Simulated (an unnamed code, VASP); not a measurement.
# Two plane-wave programs on TiB2

INCAR

```
SYSTEM = TiB2
PREC     = Accurate       ! precision mode
ENCUT    = 600            ! plane-wave cutoff, eV
EDIFF    = 1E-6           ! SCF threshold, eV
ISMEAR   = -1             ! smearing method
SIGMA    = 0.1            ! smearing width, eV
LREAL    = .FALSE.        ! projectors in reciprocal space
LASPH    = .TRUE.         ! aspherical terms in the spheres
NELM     = 100            ! most SCF steps
ALGO     = Normal         ! electronic algorithm
ISIF     = 3              ! what is computed and relaxed
LWAVE    = .FALSE.        ! write WAVECAR
LCHARG   = .FALSE.        ! write CHGCAR
GGA      = CA             ! functional
IBRION   = 2              ! ionic algorithm
NSW      = 60             ! ionic steps
EDIFFG   = -0.005         ! ionic threshold
```

KPOINTS

```
regular mesh
0
G
  11 11 9
  0 0 0
```

POSCAR

```
TiB2
1.0
    3.1579068305      0.0000000000      0.0000000000
   -1.5789534152      2.7348275380      0.0000000000
    0.0000000000      0.0000000000      3.4736975135
Ti B
1 2
Direct
    0.0000000000      0.0000000000      0.0000000000
    0.3333333333      0.6666666667      0.5000000000
    0.6666666667      0.3333333333      0.5000000000
```

Input for the unnamed code:

```yaml
crystal:
  lattice:
    - [3.1579068305, 0.0, 0.0]
    - [-1.5789534152, 2.734827538, 0.0]
    - [0.0, 0.0, 3.4736975135]
  atoms:
    - { symbol: Ti, position: [0.0, 0.0, 0.0] }
    - { symbol: B, position: [0.3333333333, 0.6666666667, 0.5] }
    - { symbol: B, position: [0.6666666667, 0.3333333333, 0.5] }
kpoints:
  mp_grid: { grid: [11, 11, 9] }
scf:
  occupations: { method: fermi_dirac, width: 0.1 }
hamiltonian:
  xc: lda
  pseudopotentials: { kind: paw }
output:
  forces: true
  stress: true
relax:
  f_tol: 0.005
  max_steps: 40
  cell: {}
```

Alike in both runs: task relaxation of cell and atoms; functional LDA; k mesh 11 × 11 × 9; occupations fermi-dirac, width 0.1 eV; no spin polarisation.

|  | VASP | unnamed code |
| --- | --- | --- |
| version | VASP 6.6.1 | unnamed code |
| potentials or method | VASP PAW LDA potentials, release 64 (Ti_sv, B) | PAW with the unnamed code's default frozen-core files, scalar-relativistic |
| plane-wave cutoff (eV) | 600 | 420 |
| valence electrons in the cell | 18 | 18 |

The unnamed code gave:

```
relaxed volume (Å³/atom)                                     : 8.18
relaxed cell length with the largest relative difference (Å) : 3.160
```

Problem. Estimate VASP's values.

Solution. Relaxed volume (Å³/atom): 8.19; relaxed cell length with the largest relative difference (Å): 3.162.

LDA's correlation is that of Perdew and Zunger in VASP and of Perdew and Wang (1992) in the unnamed code.

Noted on VASP's run: the volume moved by over 15 %.

Cost of the runs:

- unnamed code: 4.4 s of wall time on 1 thread of an AMD EPYC 9R45 (Zen 5), started by `dft run input.yaml --threads 1 --pin off --max-ram 3072MiB --backend cpu --events-out ev --progress --plain --runs-dir out`.

Each time is that of a single run on a host shared with other jobs, which can slow it. The unnamed code's time covers its whole relaxation, of 8 steps. The unnamed code was a development build. These times show the scale of the cost.
